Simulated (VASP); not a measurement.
# TaN in VASP: a series of runs

The runs below take TaN through single point, with PBEsol.

Everything below comes from runs of VASP 6.6.1. Logs are shortened: lines on timing, memory, paths and dates and some standing lists are left out, and cuts for length are marked.

### Step 1. The cell of the first run

Symmetry: P3m1, No. 156, trigonal system. Conventional cell: a = 5.191 Å, b = 5.191 Å, c = 2.908 Å, α = 90.00°, β = 90.00°, γ = 120.00°. Ta (site symmetry 3m) has 6 N at 2.02 to 2.16 Å within 2.7 Å. Ta (site symmetry 3m) has 6 N at 2.09 Å and 5 Ta at 2.91 to 3.00 Å within 3.0 Å. Within 3.4 Å of Ta (site symmetry 3m) lie 6 N at 2.60 Å and 14 Ta at 2.91 to 3.38 Å. N (site symmetry m) has 6 Ta at 2.02 to 2.60 Å and 4 N at 2.60 Å within 2.7 Å.

### Step 2. Single point, PBEsol

Contents of INCAR:

```
PREC = Accurate
ENCUT = 700
EDIFF = 1E-6
ISMEAR = -1
SIGMA = 0.02
LREAL = False
LASPH = True
NELM = 120
ALGO = Normal
ISIF = 2
LWAVE = False
LCHARG = False
GGA = PS
NBANDS = 36
GGA_COMPAT = False
```

Contents of KPOINTS:

```
Automatic mesh
0
Gamma
  8 8 11
```

Contents of POSCAR:

```
TaN
1.0
    5.1910000000      0.0000000000      0.0000000000
   -2.5955000000      4.4955378710      0.0000000000
    0.0000000000      0.0000000000      2.9080000000
Ta N
3 3
Direct
    0.6666666667      0.3333333333      0.5343878955
    0.3333333333      0.6666666667      0.5000000000
    0.0000000000      0.0000000000      0.0000000000
    0.0000000000      0.5000000000      0.0000000000
    0.5000000000      0.5000000000      0.0000000000
    0.5000000000      0.0000000000      0.0000000000
```

Potentials or basis: VASP PAW PBE potentials, release 64 (Ta_sv_GW, N).

Run with:

```console
$ cat potpaw_PBE.64/Ta_sv_GW/POTCAR potpaw_PBE.64/N/POTCAR > POTCAR
$ mpirun -np 1 vasp_std > vasp.out
```

OUTCAR:

```text
PREC = Accurate
   ENCUT = 700
   EDIFF = 1E-6
   ISMEAR = -1
   LREAL = False
   LASPH = True
   NELM = 120
   ISIF = 2
   GGA = PS

 ion  position               nearest neighbor table
   1  0.667  0.333  0.534-   6 2.02   4 2.02   5 2.02   6 2.16   4 2.16   5 2.16   2 3.00   2 3.00
                             2 3.00   3 3.29   3 3.29   3 3.29
   2  0.333  0.667  0.500-   6 2.09   6 2.09   4 2.09   4 2.09   5 2.09   5 2.09   1 3.00   1 3.00
                             1 3.00
   3  0.000  0.000  0.000-   1 3.29   1 3.29   1 3.29
   4  0.000  0.500  0.000-   1 2.02   2 2.09   2 2.09   1 2.16
   5  0.500  0.500  0.000-   1 2.02   2 2.09   2 2.09   1 2.16
   6  0.500  0.000  0.000-   1 2.02   2 2.09   2 2.09   1 2.16

  LATTYP: Found a hexagonal cell.
 ALAT       =     5.1910000000
 C/A-ratio  =     0.5602003468

  Lattice vectors:

 A1 = (   5.1910000000,   0.0000000000,   0.0000000000)
 A2 = (  -2.5955000000,   4.4955378710,   0.0000000000)
 A3 = (   0.0000000000,   0.0000000000,   2.9080000000)

Analysis of symmetry for initial positions (statically):
=====================================================================
 Subroutine PRICEL returns:
 Original cell was already a primitive cell.

 Routine SETGRP: Setting up the symmetry group for a
 hexagonal supercell.

 Subroutine GETGRP returns: Found  6 space group operations
 (whereof  6 operations were pure point group operations)
 out of a pool of 24 trial point group operations.

The static configuration has the point symmetry C_3v.

Analysis of symmetry for dynamics (positions and initial velocities):
=====================================================================
 Subroutine PRICEL returns:
 Original cell was already a primitive cell.

 Routine SETGRP: Setting up the symmetry group for a
 hexagonal supercell.

 Subroutine GETGRP returns: Found  6 space group operations
 (whereof  6 operations were pure point group operations)
 out of a pool of 24 trial point group operations.

The dynamic configuration has the point symmetry C_3v.

 Subroutine INISYM returns: Found  6 space group operations
 (whereof  6 operations are pure point group operations),
 and found     1 'primitive' translations

----------------------------------------------------------------------------------------

                                     Primitive cell

  volume of cell :      67.8621

  direct lattice vectors                    reciprocal lattice vectors
     5.191000000  0.000000000  0.000000000     0.192641110  0.111221396  0.000000000
    -2.595500000  4.495537871  0.000000000     0.000000000  0.222442793  0.000000000
     0.000000000  0.000000000  2.908000000     0.000000000  0.000000000  0.343878955

  length of vectors
     5.191000000  5.191000000  2.908000000     0.222442793  0.222442793  0.343878955

  position of ions in fractional coordinates (direct lattice)
     0.666666667  0.333333333  0.534387895
     0.333333333  0.666666667  0.500000000
     0.000000000  0.000000000  0.000000000
     1.000000000  0.500000000  0.000000000
     0.500000000  0.500000000  0.000000000
     0.500000000  0.000000000  0.000000000

  ion indices of the primitive-cell ions
   primitive index   ion index
                 1           1
                 2           2
                 3           3
                 4           4
                 5           5
                 6           6

----------------------------------------------------------------------------------------

 KPOINTS: Automatic mesh

Automatic generation of k-mesh.
 Grid dimensions read from file:
 generate k-points for:    8    8   11

 Generating k-lattice:

  Cartesian coordinates                     Fractional coordinates (reciprocal lattice)
     0.024080139  0.013902675  0.000000000     0.125000000 -0.000000000  0.000000000
     0.000000000  0.027805349  0.000000000     0.000000000  0.125000000  0.000000000
     0.000000000  0.000000000  0.031261723     0.000000000  0.000000000  0.090909091

  Length of vectors
     0.027805349  0.027805349  0.031261723

  Shift w.r.t. Gamma in fractional coordinates (k-lattice)
     0.000000000  0.000000000  0.000000000

 Subroutine IBZKPT returns following result:
 ===========================================

 Found     85 irreducible k-points:

 Following reciprocal coordinates:
            Coordinates               Weight
  0.000000  0.000000  0.000000      1.000000
  0.125000  0.000000  0.000000      6.000000
  0.250000  0.000000  0.000000      6.000000
  0.375000  0.000000  0.000000      6.000000
  0.500000  0.000000  0.000000      3.000000
  0.125000  0.125000  0.000000      6.000000
[... 16 lines left out ...]
 -0.125000  0.500000  0.090909     12.000000
  0.250000  0.250000  0.090909     12.000000
 [... further k-points ...]
   k-points           NKPTS =     85   k-points in BZ     NKDIM =     85   number of bands    NBANDS=     36
   number of dos      NEDOS =    301   number of ions     NIONS =      6
   total plane-waves  NPLWV =  64512
   dimension x,y,z NGX =    48 NGY =   48 NGZ =   28
   dimension x,y,z NGXF=    96 NGYF=   96 NGZF=   56
   ions per type =               3   3
   NGX,Y,Z   is equivalent  to a cutoff of  15.37, 15.37, 16.01 a.u.
   NGXF,Y,Z  is equivalent  to a cutoff of  30.74, 30.74, 32.01 a.u.
 SYSTEM =  unknown system
   PREC   = accura    normal or accurate (medium, high low for compatibility)
   ISTART =      0    job   : 0-new  1-cont  2-samecut
   ICHARG =      2    charge: 1-file 2-atom 10-const
   ISPIN  =      1    spin polarized calculation?
   LNONCOLLINEAR =      F non collinear calculations
   LSORBIT =      F    spin-orbit coupling
   LASPH  =      T    aspherical Exc in radial PAW
   ENCUT  =  700.0 eV  51.45 Ry    7.17 a.u.  11.20 11.20  6.27*2*pi/ulx,y,z
   NELM   =    120;   NELMIN=  2; NELMDL= -5     # of ELM steps
   EDIFF  = 0.1E-05   stopping-criterion for ELM
   LREAL  =      F    real-space projection
   EDIFFG = 0.1E-04   stopping-criterion for IOM
   NSW    =      0    number of steps for IOM
   IBRION =     -1    ionic relax: 0-MD 1-quasi-New 2-CG
   NFREE  =      0    steps in history (QN), initial steepest desc. (CG)
   ISIF   =      2    stress and relaxation
   ISYM   =      2    0-nonsym 1-usesym 2-fastsym
   POTIM  = 0.5000    time-step for ionic-motion
   TEBEG  =    0.0;   TEEND  =   0.0 temperature during run
   PSTRESS=    0.0 pullay stress
   NELECT =      54.0000    total number of electrons
   NUPDOWN=      -1.0000    fix difference up-down
   EMIN   =  10.00;   EMAX   =-10.00  energy-range for DOS
   EFERMI =   0.00;   METHOD = LEGACY
   ISMEAR =    -1;   SIGMA  =   0.02  broadening in eV -4-tet -1-fermi 0-gaus
   EFERMI_NEDOS =   21; number of points for ismear=-14 and -15
   IALGO  =     38    algorithm
   IMIX   =      4    mixing-type and parameters
     AMIX     =   0.40;   BMIX     =  1.00
     AMIX_MAG =   1.60;   BMIX_MAG =  1.00
  volume/ion in A,a.u.               =      11.31        76.33
  Fermi-wavevector in a.u.,A,eV,Ry     =   1.517040  2.866790 31.312592  2.301411
  Thomas-Fermi vector in A             =   2.626349
   LORBIT       =      0    0 simple, 1 ext, 2 COOP (PROOUT), +10 PAW based schemes
   GGA     = PS    functional components
   LHFCALC =     F    Hartree Fock is set to
   AEXX    =    0.0000 exact exchange contribution
   IVDW    =     0    specifies the selected vdW correction
   LEPSILON=     F    determine dielectric tensor
   LRPA    =     F    only Hartree local field effects (RPA)
 non-spin polarized calculation
  energy-cutoff  :      700.00
  volume of cell :       67.86
 maximum number of plane-waves:      2872
 NGX is ok and might be reduce to    48

 number of electron      54.0000001 magnetization

 Free energy of the ion-electron system (eV)
  ---------------------------------------------------
  ext. energy  EPLUGINS =         0.00000000
  ---------------------------------------------------
  free energy    TOTEN  =       -76.23208782 eV

  energy without entropy =      -76.23071601  energy(sigma->0) =      -76.23140192

 E-fermi :  11.9817     XC(G=0): -13.5365

 val. band max:       11.9808783335   @ k =   0.0000   0.3750   0.1818
 cond. band min:      11.9822515835   @ k =   0.1250   0.0000   0.1818
 fundamental gap:      0.0013732500
 Fermi energy:        11.9816652660

 k-point     1 :       0.0000    0.0000    0.0000
  band No.  band energies     occupation
      1     -57.1832      2.00000
      2     -57.1353      2.00000
      3     -56.9050      2.00000
      4     -24.0508      2.00000
      5     -24.0508      2.00000
      6     -23.6750      2.00000
[... 28 lines left out ...]
     35      15.3249      0.00000
     36      15.3253      0.00000

 k-point     2 :       0.1250    0.0000    0.0000
  band No.  band energies     occupation
      1     -57.1815      2.00000
      2     -57.1368      2.00000
      3     -56.9051      2.00000
      4     -24.0641      2.00000
      5     -24.0456      2.00000
      6     -23.6586      2.00000
[... 28 lines left out ...]
     35      15.3325      0.00000
     36      15.6587      0.00000

 k-point     3 :       0.2500    0.0000    0.0000
  band No.  band energies     occupation
      1     -57.1769      2.00000
      2     -57.1413      2.00000
      3     -56.9053      2.00000
      4     -24.0925      2.00000
      5     -24.0208      2.00000
      6     -23.6427      2.00000
[... 28 lines left out ...]
     35      15.5348      0.00000
     36      15.7059      0.00000
[... 742 lines left out ...]
 k-point    23 :      -0.1250    0.5000    0.0909
  band No.  band energies     occupation
      1     -57.1631      2.00000
      2     -57.1474      2.00000
      3     -56.9027      2.00000
      4     -24.1003      2.00000
      5     -23.9291      2.00000
      6     -23.7369      2.00000
[... 28 lines left out ...]
     35      15.5563      0.00000
     36      15.6790      0.00000

 k-point    24 :       0.2500    0.2500    0.0909
  band No.  band energies     occupation
      1     -57.1632      2.00000
      2     -57.1473      2.00000
      3     -56.9027      2.00000
      4     -24.0881      2.00000
      5     -23.9422      2.00000
      6     -23.7433      2.00000
[... 28 lines left out ...]
     35      15.3707      0.00000
     36      15.7552      0.00000

 [... further k-points ...]

------------------------ aborting loop because EDIFF is reached ----------------------------------------

  FORCE on cell =-STRESS in cart. coord.  units (eV):
  Direction    XX          YY          ZZ          XY          YZ          ZX
  --------------------------------------------------------------------------------------
  -------------------------------------------------------------------------------------
  Total        0.9485594      0.9485594      0.9890886      0.0000000      0.0000000     -0.0000000
  in kB       22.3948419     22.3948419     23.3517110      0.0000000      0.0000000     -0.0000000
  external PRESSURE =      22.7137983 kB  Pullay stress =       0.0000000 kB

 VOLUME and BASIS-vectors are now :
 -----------------------------------------------------------------------------
  energy-cutoff  :      700.00
  volume of cell :       67.86
      direct lattice vectors                 reciprocal lattice vectors
     5.191000000  0.000000000  0.000000000     0.192641110  0.111221396  0.000000000
    -2.595500000  4.495537871  0.000000000     0.000000000  0.222442793  0.000000000
     0.000000000  0.000000000  2.908000000     0.000000000  0.000000000  0.343878955

 POSITION                                       TOTAL-FORCE (eV/Angst)
 -----------------------------------------------------------------------------------
      2.59550      1.49851      1.55400         0.000000      0.000000     -2.175798
     -0.00000      2.99703      1.45400         0.000000      0.000000     -0.038309
      0.00000      0.00000      0.00000         0.000000      0.000000     -0.004791
     -1.29775      2.24777      0.00000         0.130991      0.075628      0.739633
      1.29775      2.24777      0.00000        -0.130991      0.075628      0.739633
      2.59550      0.00000      0.00000         0.000000     -0.151256      0.739633
 -----------------------------------------------------------------------------------
    total drift:                                0.000000     -0.000000      0.000013

  FREE ENERGIE OF THE ION-ELECTRON SYSTEM (eV)
  ---------------------------------------------------
  free  energy   TOTEN  =       -76.2320878202 eV

  energy  without entropy=      -76.2307160121  energy(sigma->0) =      -76.23140192
```

Wall time 17 min (1 thread of AMD EPYC 7R43 (Zen 3), shared host); peak memory 0.38 GiB.

What came out:

| Property | Result |
| --- | --- |
| Free energy | -76.2321 eV |
| Pressure | 2.3 GPa |
| Largest force | 2.176 eV/Å |
| Band gap on the k mesh | zero (bands 27 and 28 overlap by 2.13 eV) |

Forces in eV/Å, atoms in the order of the input:
```
Ta   0.000  0.000 -2.176
Ta   0.000  0.000 -0.038
Ta   0.000  0.000 -0.005
N    0.131  0.076  0.740
N   -0.131  0.076  0.740
N    0.000 -0.151  0.740
```

Stress tensor (GPa, compression positive):
```
2.24 0.00 0.00
0.00 2.24 0.00
0.00 0.00 2.34
```

Caveat: the PAW data sets were made with another functional, which shifts forces and pressure a little; spin-orbit coupling is left out, which moves the levels of the heavy elements.

### Step 3. Single point, PBEsol

INCAR is that of step 2.

KPOINTS is that of step 2.

POSCAR: that of step 2 with these lines changed.

```diff
@@ -8,3 +8,3 @@
 Direct
-    0.6666666667      0.3333333333      0.5343878955
+    0.6666666667      0.3333333333      0.5000000000
     0.3333333333      0.6666666667      0.5000000000
```

Potentials or basis: VASP PAW PBE potentials, release 64 (Ta_sv_GW, N).

Run with:

```console
$ cat potpaw_PBE.64/Ta_sv_GW/POTCAR potpaw_PBE.64/N/POTCAR > POTCAR
$ mpirun -np 1 vasp_std > vasp.out
```

Run time: 8.6 min. Hardware: 1 thread of Intel Xeon Platinum 8488C (Sapphire Rapids), shared host; peak memory 0.36 GiB.

It converged, with:

```yaml
Free_energy: -76.3405 eV
Pressure: 1.1 GPa
Band_gap_on_the_k_mesh: zero (bands 27 and 28 overlap by 2.14 eV)
```

Stress tensor (GPa, compression positive):
```
1.30 0.00 0.00
0.00 1.30 0.00
0.00 0.00 0.63
```

Levels at points of the mesh, in eV from the Fermi level:
```
           k point  band 25  band 26  band 27  band 28  band 29  band 30
(0.00, 0.00, 0.00)    -2.44    -2.03    -1.22    -1.22     0.86     0.86
(0.50, 0.00, 0.00)    -2.84    -1.65    -0.65     1.39     1.89     1.90
```

Caveat: the PAW data sets were made with another functional, which shifts forces and pressure a little; spin-orbit coupling is left out, which moves the levels of the heavy elements.

The gap in the log of VASP goes by the Fermi energy; the results here count the filled bands.